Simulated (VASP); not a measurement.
# HgH2: single point with PBE

HgH2:

```
CELL_PARAMETERS angstrom
3.70772 0.00000 0.00000
0.00000 3.70772 0.00000
0.00000 0.00000 3.28271
ATOMIC_POSITIONS crystal
Hg 0.50000 0.50000 0.79747
H 0.50000 0.00000 0.79777
H 0.00000 0.50000 0.79777
```

The cell was generated, and may not be a known phase.

- Program: VASP 6.6.1
- Task: single point
- Functional: PBE
- Potentials or basis: VASP PAW PBE potentials, release 64 (Hg, H)
- Cutoff: 500 eV
- k mesh: 6 × 6 × 4
- Occupations: gaussian, width 0.1 eV
- Spin: no spin polarisation

```
Pressure               : 0.3 GPa
Largest force          : 0.003 eV/Å
Band gap on the k mesh : zero (bands 7 and 8 overlap by 6.32 eV)
```

Forces in eV/Å, atoms in the order of the input:
```
Hg   0.000  0.000  0.003
H    0.000  0.000 -0.002
H    0.000  0.000 -0.002
```

Stress tensor (GPa, compression positive):
```
 0.59  0.00  0.00
 0.00  0.59  0.00
 0.00  0.00 -0.17
```

Levels at points of the mesh, in eV from the Fermi level:
```csv
k point,band 5,band 6,band 7,band 8,band 9,band 10
"(0.00, 0.00, 0.00)",-6.92,-6.92,2.85,5.05,5.05,7.75
"(0.50, 0.00, 0.00)",-6.91,-5.76,-5.05,6.04,6.48,6.75
"(0.50, 0.50, 0.00)",-7.06,-4.50,-4.50,-3.47,4.78,10.35
"(0.00, 0.00, 0.50)",-7.10,-4.97,-0.75,3.32,7.22,7.22
"(0.50, 0.00, 0.50)",-6.96,-4.10,-3.58,0.86,5.56,7.67
"(0.50, 0.50, 0.50)",-6.77,-3.68,-3.68,-0.78,2.54,7.36
```

It took 12 s on 1 thread of Intel Xeon 8481C (shared host), peak memory 0.16 GiB.

Caveat: the k points lie up to 0.48 Å⁻¹ apart, too coarse for converged energies and pressures of a metal; spin-orbit coupling is left out, which moves the levels of the heavy elements.
